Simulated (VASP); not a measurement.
# Mn in VASP: single point with PBE

Aim: the single point of Mn with PBE.

Everything below comes from runs of VASP 6.6.1. Logs are shortened: lines on timing, memory, paths and dates and some standing lists are left out, and cuts for length are marked.

### Step 1. The cell of the first run

The cell holds a slab with vacuum, 3 atoms: a = 2.550 Å, b = 2.550 Å, c = 17.164 Å, α = 90.00°, β = 90.00°, γ = 120.00°.

### Step 2. Single point, PBE

The input, INCAR:

```
  PREC = Accurate
  ENCUT = 400
  EDIFF = 1E-6
  ISMEAR = -1
  SIGMA = 0.1
  LREAL = F
  LASPH = T
  NELM = 120
  ALGO = Normal
  ISIF = 2
  LWAVE = F
  LCHARG = F
  GGA = PE
  NBANDS = 26
  GGA_COMPAT = F
  NELMDL = -8
```

The input, KPOINTS:

```
Automatic mesh
0
Gamma
  5 5 1
```

The input, POSCAR:

```
Mn
1.0
    2.5500000000      0.0000000000      0.0000000000
   -1.2750000000      2.2083650000      0.0000000000
    0.0000000000      0.0000000000     17.1641330000
Mn
3
Direct
    0.9964630000      0.9965560000      0.3794770000
    0.3264520000      0.6662370000      0.4973710000
    0.6699700000      0.3339420000      0.6228840000
```

Potentials or basis: VASP PAW PBE potentials, release 64 (Mn_pv).

The run is started by

```sh
cat potpaw_PBE.64/Mn_pv/POTCAR > POTCAR
mpirun -np 1 vasp_std > vasp.out
```

OUTCAR:

```text
PREC = Accurate
   ENCUT = 400
   EDIFF = 1E-6
   ISMEAR = -1
   LREAL = F
   LASPH = T
   NELM = 120
   ISIF = 2
   GGA = PE
   NELMDL = -8

 ion  position               nearest neighbor table
   1  0.996  0.997  0.379-   2 2.49   2 2.51   2 2.51
   2  0.326  0.666  0.497-   1 2.49   1 2.51   1 2.51   3 2.60   3 2.61   3 2.62
   3  0.670  0.334  0.623-   2 2.60   2 2.61   2 2.62

  LATTYP: Found a hexagonal cell.
 ALAT       =     2.5500000000
 C/A-ratio  =     6.7310325490

  Lattice vectors:

 A1 = (   2.5500000000,   0.0000000000,   0.0000000000)
 A2 = (  -1.2750000000,   2.2083650000,   0.0000000000)
 A3 = (   0.0000000000,   0.0000000000,  17.1641330000)

Analysis of symmetry for initial positions (statically):
=====================================================================
 Subroutine PRICEL returns:
 Original cell was already a primitive cell.

 Routine SETGRP: Setting up the symmetry group for a
 hexagonal supercell.

 Subroutine GETGRP returns: Found  1 space group operations
 (whereof  1 operations were pure point group operations)
 out of a pool of 24 trial point group operations.

The static configuration has the point symmetry C_1 .

Analysis of symmetry for dynamics (positions and initial velocities):
=====================================================================
 Subroutine PRICEL returns:
 Original cell was already a primitive cell.

 Routine SETGRP: Setting up the symmetry group for a
 hexagonal supercell.

 Subroutine GETGRP returns: Found  1 space group operations
 (whereof  1 operations were pure point group operations)
 out of a pool of 24 trial point group operations.

The dynamic configuration has the point symmetry C_1 .

 Subroutine INISYM returns: Found  1 space group operations
 (whereof  1 operations are pure point group operations),
 and found     1 'primitive' translations

----------------------------------------------------------------------------------------

                                     Primitive cell

  volume of cell :      96.6569

  direct lattice vectors                    reciprocal lattice vectors
     2.550000000  0.000000000  0.000000000     0.392156863  0.226411848  0.000000000
[... 70 lines left out ...]
   ISPIN  =      1    spin polarized calculation?
   LNONCOLLINEAR =      F non collinear calculations
   LSORBIT =      F    spin-orbit coupling
   LASPH  =      T    aspherical Exc in radial PAW
   ENCUT  =  400.0 eV  29.40 Ry    5.42 a.u.   4.16  4.16 27.99*2*pi/ulx,y,z
   NELM   =    120;   NELMIN=  2; NELMDL= -8     # of ELM steps
   EDIFF  = 0.1E-05   stopping-criterion for ELM
   LREAL  =      F    real-space projection
   EDIFFG = 0.1E-04   stopping-criterion for IOM
   NSW    =      0    number of steps for IOM
   IBRION =     -1    ionic relax: 0-MD 1-quasi-New 2-CG
   NFREE  =      0    steps in history (QN), initial steepest desc. (CG)
   ISIF   =      2    stress and relaxation
   ISYM   =      2    0-nonsym 1-usesym 2-fastsym
   POTIM  = 0.5000    time-step for ionic-motion
   TEBEG  =    0.0;   TEEND  =   0.0 temperature during run
   PSTRESS=    0.0 pullay stress
   NELECT =      39.0000    total number of electrons
   NUPDOWN=      -1.0000    fix difference up-down
   EMIN   =  10.00;   EMAX   =-10.00  energy-range for DOS
   EFERMI =   0.00;   METHOD = LEGACY
   ISMEAR =    -1;   SIGMA  =   0.10  broadening in eV -4-tet -1-fermi 0-gaus
   EFERMI_NEDOS =   21; number of points for ismear=-14 and -15
   IALGO  =     38    algorithm
   IMIX   =      4    mixing-type and parameters
     AMIX     =   0.40;   BMIX     =  1.00
     AMIX_MAG =   1.60;   BMIX_MAG =  1.00
  volume/ion in A,a.u.               =      32.22       217.42
  Fermi-wavevector in a.u.,A,eV,Ry     =   1.209721  2.286042 19.911121  1.463426
  Thomas-Fermi vector in A             =   2.345290
   LORBIT       =      0    0 simple, 1 ext, 2 COOP (PROOUT), +10 PAW based schemes
   GGA     = PE    functional components
   LHFCALC =     F    Hartree Fock is set to
   AEXX    =    0.0000 exact exchange contribution
   IVDW    =     0    specifies the selected vdW correction
   LEPSILON=     F    determine dielectric tensor
   LRPA    =     F    only Hartree local field effects (RPA)
 non-spin polarized calculation
  energy-cutoff  :      400.00
  volume of cell :       96.66
 maximum number of plane-waves:      1768
 NGX is ok and might be reduce to    18

 number of electron      38.9999977 magnetization

 Free energy of the ion-electron system (eV)
  ---------------------------------------------------
  ext. energy  EPLUGINS =         0.00000000
  ---------------------------------------------------
  free energy    TOTEN  =       -24.58717244 eV

  energy without entropy =      -24.39774397  energy(sigma->0) =      -24.49245820

 E-fermi :   0.3455     XC(G=0):  -6.1079

 val. band max:        0.1535559317   @ k =   0.0000   0.2000   0.0000
 cond. band min:       0.3833970061   @ k =   0.4000   0.2000   0.0000
 fundamental gap:      0.2298410744
 Fermi energy:         0.3455001090

 k-point     1 :       0.0000    0.0000    0.0000
  band No.  band energies     occupation
      1     -47.7972      2.00000
      2     -47.6037      2.00000
      3     -47.3807      2.00000
      4     -47.3421      2.00000
      5     -47.3410      2.00000
      6     -47.2609      2.00000
[... 366 lines left out ...]
     25       4.8984      0.00000
     26       5.6493      0.00000

------------------------ aborting loop because EDIFF is reached ----------------------------------------

  FORCE on cell =-STRESS in cart. coord.  units (eV):
  Direction    XX          YY          ZZ          XY          YZ          ZX
  --------------------------------------------------------------------------------------
  -------------------------------------------------------------------------------------
  Total       -7.1069511     -7.1184610     -5.3569658      0.0066554     -0.0286067     -0.0169792
  in kB     -117.8042621   -117.9950485    -88.7966431      0.1103199     -0.4741824     -0.2814453
  external PRESSURE =    -108.1986512 kB  Pullay stress =       0.0000000 kB

 VOLUME and BASIS-vectors are now :
 -----------------------------------------------------------------------------
  energy-cutoff  :      400.00
  volume of cell :       96.66
      direct lattice vectors                 reciprocal lattice vectors
     2.550000000  0.000000000  0.000000000     0.392156863  0.226411848  0.000000000
    -1.275000000  2.208365000  0.000000000     0.000000000  0.452823695  0.000000000
     0.000000000  0.000000000 17.164133000     0.000000000  0.000000000  0.058261026

 POSITION                                       TOTAL-FORCE (eV/Angst)
 -----------------------------------------------------------------------------------
      1.27037      2.20076      6.51339        -0.000664      0.008285      1.102219
     -0.01700      1.47129      8.53694         0.008408     -0.003791      0.185914
      1.28265      0.73747     10.69126        -0.007745     -0.004494     -1.288133
 -----------------------------------------------------------------------------------
    total drift:                               -0.001412     -0.000974     -0.000128

  FREE ENERGIE OF THE ION-ELECTRON SYSTEM (eV)
  ---------------------------------------------------
  free  energy   TOTEN  =       -24.5871724404 eV

  energy  without entropy=      -24.3977439666  energy(sigma->0) =      -24.49245820
```

OSZICAR:

```text
N       E                     dE             d eps       ncg     rms          rms(c)
DAV:   1     0.349327893003E+03    0.34933E+03   -0.22325E+04   844   0.134E+03
DAV:   2    -0.140845747530E+02   -0.36341E+03   -0.35492E+03   690   0.423E+02
DAV:   3    -0.294723643917E+02   -0.15388E+02   -0.14890E+02   790   0.107E+02
[... 21 lines left out ...]
DAV:  25    -0.245871485611E+02   -0.72409E-04   -0.47111E-06   498   0.128E-02    0.553E-03
DAV:  26    -0.245871657745E+02   -0.17213E-04   -0.17636E-06   422   0.106E-02    0.206E-03
DAV:  27    -0.245871709394E+02   -0.51648E-05   -0.38822E-07   370   0.312E-03    0.379E-04
DAV:  28    -0.245871722352E+02   -0.12958E-05   -0.91200E-08   346   0.142E-03    0.292E-04
DAV:  29    -0.245871724404E+02   -0.20517E-06   -0.25734E-08   338   0.104E-03
   1 F= -.24587172E+02 E0= -.24492458E+02  d E =-.189428E+00
```

stdout:

```text
POSCAR found type information on POSCAR Mn
 POSCAR found :  1 types and       3 ions
 scaLAPACK will be used
 LDA part: xc-table for (Slater+PW92), standard interpolation
 POSCAR, INCAR and KPOINTS ok, starting setup
 FFT: planning ... GRIDC
 FFT: planning ... GRID_SOFT
 FFT: planning ... GRID
 WAVECAR not read
 entering main loop
```

Run time: 72 s. Hardware: 1 thread of Intel Xeon 8481C, shared host; peak memory 0.18 GiB.

What came out:

* Free energy: -24.5872 eV
* Largest force: 1.288 eV/Å
* Band gap on the k mesh: zero (an odd number of electrons rules out a gap without spin polarisation)

Forces in eV/Å, atoms in the order of the input:
```
Mn  -0.001  0.008  1.102
Mn   0.008 -0.004  0.186
Mn  -0.008 -0.004 -1.288
```

Levels at points of the mesh, in eV from the Fermi level:
| k point | band 15 | band 16 | band 17 | band 18 | band 19 | band 20 | band 21 | band 22 | band 23 | band 24 |
| --- | --- | --- | --- | --- | --- | --- | --- | --- | --- | --- |
| (0.00, 0.00, 0.00) | -0.89 | -0.89 | -0.71 | -0.71 | -0.57 | -0.57 | -0.46 | 0.50 | 0.51 | 0.52 |

Caveat: the k points lie up to 0.57 Å⁻¹ apart, too coarse for converged energies and pressures of a metal; there is no dipole correction, which matters where the two faces differ; the run has no spin polarisation. Spin polarisation is off, so any magnetic state and its effect on volume and gap are missing.

The gap in the log of VASP goes by the Fermi energy; the results here count the filled bands.